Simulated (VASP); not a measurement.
# TaTl3P2 (Cmmm) in VASP: single point with PBE

Aim: the single point of TaTl3P2 with PBE.

All numbers are computed with VASP 6.6.1; they aren't measurements. Logs are shortened: lines on timing, memory, paths and dates and some standing lists are left out, and cuts for length are marked.

## 1. The cell of the first run

The structure is orthorhombic, space group Cmmm (No. 65). The conventional cell has a = 5.904 Å, b = 10.772 Å, c = 5.931 Å, α = 90.00°, β = 90.00°, γ = 90.00°. Within 3.1 Å of Ta (site symmetry mmm) lie 2 P at 2.38 Å and 4 Tl at 2.95 to 2.97 Å. Within 3.9 Å of Tl (site symmetry mmm) lie 2 Tl at 2.95 Å and 2 Ta at 2.97 Å and 4 P at 3.81 Å. Tl (site symmetry mmm) has 4 Tl at 2.95 to 2.97 Å within 3.9 Å. Tl (site symmetry mmm) has 2 Ta at 2.95 Å and 2 Tl at 2.97 Å and 6 P at 3.00 to 3.79 Å within 3.9 Å. Within 3.1 Å of P (site symmetry m2m) lie 1 Ta at 2.38 Å and 1 Tl at 3.00 Å and 2 P at 3.02 Å.

The cell was generated, and may not be a known phase.

## 2. Single point, PBE

File INCAR:

```
PREC = Accurate
ENCUT = 500
EDIFF = 1E-6
ISMEAR = 0
SIGMA = 0.2
LREAL = F
LASPH = T
NELM = 120
ALGO = Normal
ISIF = 2
LWAVE = F
LCHARG = T
GGA = PE
LELF = T
LVHAR = T
NBANDS = 39
GGA_COMPAT = F
```

File KPOINTS:

```
regular mesh
0
Gamma
  3 3 3
```

File POSCAR:

```
TaTl3P2
1.0
    2.9519693703     -5.3859975274      0.0000000000
    2.9519693703      5.3859975274      0.0000000000
    0.0000000000      0.0000000000      5.9312617200
Ta Tl P
1 3 2
Direct
    0.0000000000      0.0000000000      0.5000000000
    0.0000000000      0.0000000000      0.0000000000
    0.5000000000      0.5000000000      0.0000000000
    0.5000000000      0.5000000000      0.5000000000
    0.7786927165      0.2213072835      0.5000000000
    0.2213072835      0.7786927165      0.5000000000
```

Potentials or basis: VASP PAW PBE potentials, release 64 (Ta_pv, Tl_d, P).

Started as:

```
cat potpaw_PBE.64/Ta_pv/POTCAR potpaw_PBE.64/Tl_d/POTCAR potpaw_PBE.64/P/POTCAR > POTCAR
mpirun -np 1 vasp_std > vasp.out
```

OUTCAR:

```text
PREC = Accurate
   ENCUT = 500
   EDIFF = 1E-6
   ISMEAR = 0
   LREAL = F
   LASPH = T
   NELM = 120
   ISIF = 2
   GGA = PE

 ion  position               nearest neighbor table
   1  0.000  0.000  0.500-   5 2.38   6 2.38   4 2.95   4 2.95   2 2.97   2 2.97
   2  0.000  0.000  0.000-   3 2.95   3 2.95   1 2.97   1 2.97
   3  0.500  0.500  0.000-   2 2.95   2 2.95   4 2.97   4 2.97
   4  0.500  0.500  0.500-   1 2.95   1 2.95   3 2.97   3 2.97   5 3.00   6 3.00
   5  0.779  0.221  0.500-   1 2.38   4 3.00
   6  0.221  0.779  0.500-   1 2.38   4 3.00

  LATTYP: Found a base centered orthorhombic cell.
 ALAT       =     5.9039387406
 B/A-ratio  =     1.8245438390
 C/A-ratio  =     1.0046279239

  Lattice vectors:

 A1 = (   2.9519693703,  -5.3859975274,   0.0000000000)
 A2 = (   2.9519693703,   5.3859975274,   0.0000000000)
 A3 = (   0.0000000000,   0.0000000000,   5.9312617200)

Analysis of symmetry for initial positions (statically):
=====================================================================
 Subroutine PRICEL returns:
 Original cell was already a primitive cell.

 Routine SETGRP: Setting up the symmetry group for a
 base centered orthorhombic supercell.

 Subroutine GETGRP returns: Found  8 space group operations
 (whereof  8 operations were pure point group operations)
 out of a pool of  8 trial point group operations.

The static configuration has the point symmetry D_2h.

Analysis of symmetry for dynamics (positions and initial velocities):
=====================================================================
 Subroutine PRICEL returns:
 Original cell was already a primitive cell.

 Routine SETGRP: Setting up the symmetry group for a
 base centered orthorhombic supercell.

 Subroutine GETGRP returns: Found  8 space group operations
 (whereof  8 operations were pure point group operations)
 out of a pool of  8 trial point group operations.

The dynamic configuration has the point symmetry D_2h.

 Subroutine INISYM returns: Found  8 space group operations
 (whereof  8 operations are pure point group operations),
 and found     1 'primitive' translations

----------------------------------------------------------------------------------------

                                     Primitive cell

  volume of cell :     188.6058

  direct lattice vectors                    reciprocal lattice vectors
     2.951969370 -5.385997527  0.000000000     0.169378451 -0.092833314  0.000000000
     2.951969370  5.385997527  0.000000000     0.169378451  0.092833314  0.000000000
     0.000000000  0.000000000  5.931261720     0.000000000  0.000000000  0.168598192

  length of vectors
     6.141912774  6.141912774  5.931261720     0.193150418  0.193150418  0.168598192

  position of ions in fractional coordinates (direct lattice)
     0.000000000  0.000000000  0.500000000
     0.000000000  0.000000000  0.000000000
     0.500000000  0.500000000  0.000000000
     0.500000000  0.500000000  0.500000000
     0.778692716  0.221307284  0.500000000
     0.221307284  0.778692716  0.500000000

  ion indices of the primitive-cell ions
   primitive index   ion index
                 1           1
                 2           2
                 3           3
                 4           4
                 5           5
                 6           6

----------------------------------------------------------------------------------------

 KPOINTS: regular mesh

Automatic generation of k-mesh.
 Grid dimensions read from file:
 generate k-points for:    3    3    3

 Generating k-lattice:

  Cartesian coordinates                     Fractional coordinates (reciprocal lattice)
     0.056459484 -0.030944438  0.000000000     0.333333333  0.000000000  0.000000000
     0.056459484  0.030944438  0.000000000     0.000000000  0.333333333  0.000000000
     0.000000000  0.000000000  0.056199397     0.000000000  0.000000000  0.333333333

  Length of vectors
     0.064383473  0.064383473  0.056199397

  Shift w.r.t. Gamma in fractional coordinates (k-lattice)
     0.000000000  0.000000000  0.000000000

 Subroutine IBZKPT returns following result:
 ===========================================

 Found      8 irreducible k-points:

 Following reciprocal coordinates:
            Coordinates               Weight
  0.000000  0.000000  0.000000      1.000000
  0.333333  0.000000  0.000000      4.000000
  0.333333  0.333333  0.000000      2.000000
 -0.333333  0.333333  0.000000      2.000000
  0.000000  0.000000  0.333333      2.000000
  0.333333  0.000000  0.333333      8.000000
  0.333333  0.333333  0.333333      4.000000
 -0.333333  0.333333  0.333333      4.000000
   k-points           NKPTS =      8   k-points in BZ     NKDIM =      8   number of bands    NBANDS=     39
   number of dos      NEDOS =    301   number of ions     NIONS =      6
   total plane-waves  NPLWV = 110592
   dimension x,y,z NGX =    48 NGY =   48 NGZ =   48
   dimension x,y,z NGXF=    96 NGYF=   96 NGZF=   96
   ions per type =               1   3   2
   NGX,Y,Z   is equivalent  to a cutoff of  12.99, 12.99, 13.45 a.u.
   NGXF,Y,Z  is equivalent  to a cutoff of  25.98, 25.98, 26.91 a.u.
 SYSTEM =  unknown system
   PREC   = accura    normal or accurate (medium, high low for compatibility)
   ISTART =      0    job   : 0-new  1-cont  2-samecut
   ICHARG =      2    charge: 1-file 2-atom 10-const
   ISPIN  =      1    spin polarized calculation?
   LNONCOLLINEAR =      F non collinear calculations
   LSORBIT =      F    spin-orbit coupling
   LASPH  =      T    aspherical Exc in radial PAW
   ENCUT  =  500.0 eV  36.75 Ry    6.06 a.u.  11.20 11.20 10.81*2*pi/ulx,y,z
   NELM   =    120;   NELMIN=  2; NELMDL= -5     # of ELM steps
   EDIFF  = 0.1E-05   stopping-criterion for ELM
   LREAL  =      F    real-space projection
   EDIFFG = 0.1E-04   stopping-criterion for IOM
   NSW    =      0    number of steps for IOM
   IBRION =     -1    ionic relax: 0-MD 1-quasi-New 2-CG
   NFREE  =      0    steps in history (QN), initial steepest desc. (CG)
   ISIF   =      2    stress and relaxation
   ISYM   =      2    0-nonsym 1-usesym 2-fastsym
   POTIM  = 0.5000    time-step for ionic-motion
   TEBEG  =    0.0;   TEEND  =   0.0 temperature during run
   PSTRESS=    0.0 pullay stress
   NELECT =      60.0000    total number of electrons
   NUPDOWN=      -1.0000    fix difference up-down
   EMIN   =  10.00;   EMAX   =-10.00  energy-range for DOS
   EFERMI =   0.00;   METHOD = LEGACY
   ISMEAR =     0;   SIGMA  =   0.20  broadening in eV -4-tet -1-fermi 0-gaus
   EFERMI_NEDOS =   21; number of points for ismear=-14 and -15
   IALGO  =     38    algorithm
   IMIX   =      4    mixing-type and parameters
     AMIX     =   0.40;   BMIX     =  1.00
     AMIX_MAG =   1.60;   BMIX_MAG =  1.00
  volume/ion in A,a.u.               =      31.43       212.13
  Fermi-wavevector in a.u.,A,eV,Ry     =   1.117567  2.111895 16.993077  1.248956
  Thomas-Fermi vector in A             =   2.254191
   LORBIT       =      0    0 simple, 1 ext, 2 COOP (PROOUT), +10 PAW based schemes
   GGA     = PE    functional components
   LHFCALC =     F    Hartree Fock is set to
   AEXX    =    0.0000 exact exchange contribution
   IVDW    =     0    specifies the selected vdW correction
   LEPSILON=     F    determine dielectric tensor
   LRPA    =     F    only Hartree local field effects (RPA)
 non-spin polarized calculation
 Gauss-broadening in eV      SIGMA  =   0.20
  energy-cutoff  :      500.00
  volume of cell :      188.61
 maximum number of plane-waves:      4797
 NGX is ok and might be reduce to    48

 number of electron      60.0000004 magnetization

 Free energy of the ion-electron system (eV)
  ---------------------------------------------------
  ext. energy  EPLUGINS =         0.00000000
  ---------------------------------------------------
  free energy    TOTEN  =       -25.26450889 eV

  energy without entropy =      -25.15268363  energy(sigma->0) =      -25.20859626

 E-fermi :   3.6375     XC(G=0):  -8.8021

 val. band max:        3.6345781343   @ k =   0.3333   0.3333   0.3333
 cond. band min:       3.6507623977   @ k =   0.3333   0.3333   0.3333
 fundamental gap:      0.0161842634
 Fermi energy:         3.6374778774

 k-point     1 :       0.0000    0.0000    0.0000
  band No.  band energies     occupation
      1     -31.1028      2.00000
      2     -31.0389      2.00000
      3     -30.8423      2.00000
      4      -9.0362      2.00000
      5      -8.7345      2.00000
      6      -8.5285      2.00000
[... 31 lines left out ...]
     38       6.8544      0.00000
     39       6.9314      0.00000

 k-point     2 :       0.3333    0.0000    0.0000
  band No.  band energies     occupation
      1     -31.1028      2.00000
      2     -31.0409      2.00000
      3     -30.8424      2.00000
      4      -8.8515      2.00000
      5      -8.5754      2.00000
      6      -8.4184      2.00000
[... 31 lines left out ...]
     38       6.1505      0.00000
     39       6.7339      0.00000

 k-point     3 :       0.3333    0.3333    0.0000
  band No.  band energies     occupation
      1     -31.1028      2.00000
      2     -31.0410      2.00000
      3     -30.8425      2.00000
      4      -8.8515      2.00000
      5      -8.5740      2.00000
      6      -8.4187      2.00000
[... 31 lines left out ...]
     38       6.6996      0.00000
     39       7.1763      0.00000

 k-point     4 :      -0.3333    0.3333    0.0000
  band No.  band energies     occupation
      1     -31.1028      2.00000
      2     -31.0389      2.00000
      3     -30.8424      2.00000
      4      -9.0360      2.00000
      5      -8.7338      2.00000
      6      -8.5289      2.00000
[... 31 lines left out ...]
     38       6.7992      0.00000
     39       7.4957      0.00000

 k-point     5 :       0.0000    0.0000    0.3333
  band No.  band energies     occupation
      1     -31.1047      2.00000
      2     -31.0389      2.00000
      3     -30.8423      2.00000
      4      -8.9990      2.00000
      5      -8.4866      2.00000
      6      -8.4672      2.00000
[... 31 lines left out ...]
     38       7.2077      0.00000
     39       7.8066      0.00000

 k-point     6 :       0.3333    0.0000    0.3333
  band No.  band energies     occupation
      1     -31.1047      2.00000
      2     -31.0410      2.00000
      3     -30.8424      2.00000
      4      -8.6696      2.00000
      5      -8.4679      2.00000
      6      -8.3561      2.00000
[... 31 lines left out ...]
     38       7.0516      0.00000
     39       8.3021      0.00000

 k-point     7 :       0.3333    0.3333    0.3333
  band No.  band energies     occupation
      1     -31.1047      2.00000
      2     -31.0410      2.00000
      3     -30.8425      2.00000
      4      -8.6694      2.00000
      5      -8.4668      2.00000
      6      -8.3546      2.00000
[... 31 lines left out ...]
     38       7.3957      0.00000
     39       8.5575      0.00000

 k-point     8 :      -0.3333    0.3333    0.3333
  band No.  band energies     occupation
      1     -31.1047      2.00000
      2     -31.0389      2.00000
      3     -30.8425      2.00000
      4      -8.9988      2.00000
      5      -8.4853      2.00000
      6      -8.4651      2.00000
[... 31 lines left out ...]
     38       7.2113      0.00000
     39       8.1998      0.00000

------------------------ aborting loop because EDIFF is reached ----------------------------------------

  FORCE on cell =-STRESS in cart. coord.  units (eV):
  Direction    XX          YY          ZZ          XY          YZ          ZX
  --------------------------------------------------------------------------------------
  -------------------------------------------------------------------------------------
  Total       -0.2003450      0.1892561      0.2342492      0.0000000      0.0000000      0.0000000
  in kB       -1.7019001      1.6077018      1.9899109      0.0000000      0.0000000      0.0000000
  external PRESSURE =       0.6319042 kB  Pullay stress =       0.0000000 kB

 VOLUME and BASIS-vectors are now :
 -----------------------------------------------------------------------------
  energy-cutoff  :      500.00
  volume of cell :      188.61
      direct lattice vectors                 reciprocal lattice vectors
     2.951969370 -5.385997527  0.000000000     0.169378451 -0.092833314  0.000000000
     2.951969370  5.385997527  0.000000000     0.169378451  0.092833314  0.000000000
     0.000000000  0.000000000  5.931261720     0.000000000  0.000000000  0.168598192

 POSITION                                       TOTAL-FORCE (eV/Angst)
 -----------------------------------------------------------------------------------
      0.00000      0.00000      2.96563         0.000000      0.000000     -0.000000
      0.00000      0.00000      0.00000         0.000000      0.000000     -0.000000
      2.95197      0.00000      0.00000         0.000000      0.000000     -0.000000
      2.95197      0.00000      2.96563         0.000000      0.000000     -0.000000
      2.95197     -3.00208      2.96563         0.000000     -0.032307     -0.000000
      2.95197      3.00208      2.96563         0.000000      0.032307      0.000000
 -----------------------------------------------------------------------------------
    total drift:                               -0.000000     -0.000000     -0.000000

  FREE ENERGIE OF THE ION-ELECTRON SYSTEM (eV)
  ---------------------------------------------------
  free  energy   TOTEN  =       -25.2645088868 eV

  energy  without entropy=      -25.1526836303  energy(sigma->0) =      -25.20859626
```

It took 66 s on 1 thread of Intel Xeon 8481C, shared host; peak memory 0.34 GiB.

What came out:

- Free energy: -25.2645 eV
- Pressure: 0.1 GPa
- Largest force: 0.032 eV/Å
- Band gap on the k mesh: zero (bands 30 and 31 overlap by 0.10 eV)

Forces in eV/Å, atoms in the order of the input:
```
Ta   0.000  0.000  0.000
Tl   0.000  0.000  0.000
Tl   0.000  0.000  0.000
Tl   0.000  0.000  0.000
P    0.000 -0.032  0.000
P    0.000  0.032  0.000
```

Caveat: the k points lie up to 0.40 Å⁻¹ apart; spin-orbit coupling is left out, which moves the levels of the heavy elements.
